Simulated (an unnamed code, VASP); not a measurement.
## One calculation of Mo, two programs

The input INCAR:

```
ALGO = Normal
DIPOL = 0.5 0.5 0.500
EDIFF = 1E-6
ENCUT = 520
GGA = PE
IDIPOL = 3
ISIF = 2
ISMEAR = -1
LASPH = T
LCHARG = F
LDIPOL = T
LREAL = F
LWAVE = F
NBANDS = 28
NELM = 100
PREC = Accurate
SIGMA = 0.1
```

KPOINTS

```
k-points
0
Gamma
  10 10 1
```

The input POSCAR:

```
Mo
1.0
    4.4701026544      0.0000000000      0.0000000000
   -2.2350513272      3.8712224563      0.0000000000
    0.0000000000      0.0000000000     17.8249000000
Mo
3
Direct
    0.1666666667      0.3333333333      0.4756513290
    0.5000000000      1.0000000000      0.5000000022
    0.8333333333      0.6666666667      0.5243486685
```

Input for the unnamed code:

```yaml
crystal:
  lattice:
    - [4.4701026544, 0.0, 0.0]
    - [-2.2350513272, 3.8712224563, 0.0]
    - [0.0, 0.0, 17.8249]
  atoms:
    - { symbol: Mo, position: [0.1666666667, 0.3333333333, 0.475651329] }
    - { symbol: Mo, position: [0.5, 1.0, 0.5000000022] }
    - { symbol: Mo, position: [0.8333333333, 0.6666666667, 0.5243486685] }
kpoints:
  mp_grid: { grid: [10, 10, 1] }
scf:
  occupations: { method: fermi_dirac, width: 0.1 }
hamiltonian:
  xc: pbe
  pseudopotentials:
    kind: all_electron
    lapw: { basis_error: 0.001 }
    relativity: none
output:
  forces: true
  stress: true
  eigenvalues: true
efield:
  axis: 3
  amplitude: 0
  dipole_correction: true
```

Alike in both runs: task single point; functional PBE; k mesh 10 × 10 × 1; occupations fermi-dirac, width 0.1 eV; no spin polarisation.

|  | VASP | unnamed code |
| --- | --- | --- |
| version | VASP 6.6.1 | unnamed code |
| potentials or method | VASP PAW PBE potentials, release 64 (Mo_sv), cutoff 520 eV | all-electron LAPW, non-relativistic |

```csv
,VASP,unnamed code,unnamed code less VASP
rms of the force components (eV/Å),0.006,0.013,+0.0066
```

Atom by atom the forces differ by 0.007 eV/Å (rms over components). The unnamed code ran all-electron here, and VASP with PAW potentials.

How long it took:

|  | unnamed code | VASP |
| --- | --- | --- |
| wall time | 54 s | not given |
| run on | 1 thread | 1 core |
| processor | Intel Xeon 6975P-C (Granite Rapids) | Intel Xeon 6975P-C (Granite Rapids) |
| launch command | `dft run input.yaml --threads 1 --pin off --max-ram 3584MiB --backend cpu --events-out ev --progress --plain --runs-dir out` | `mpirun -np 1 vasp_std > vasp.out` |

Each time is that of a single run on a shared host, so it is rough. A run may also have computed things that aren't shown. The unnamed code was a development build. These times show the scale of the cost.
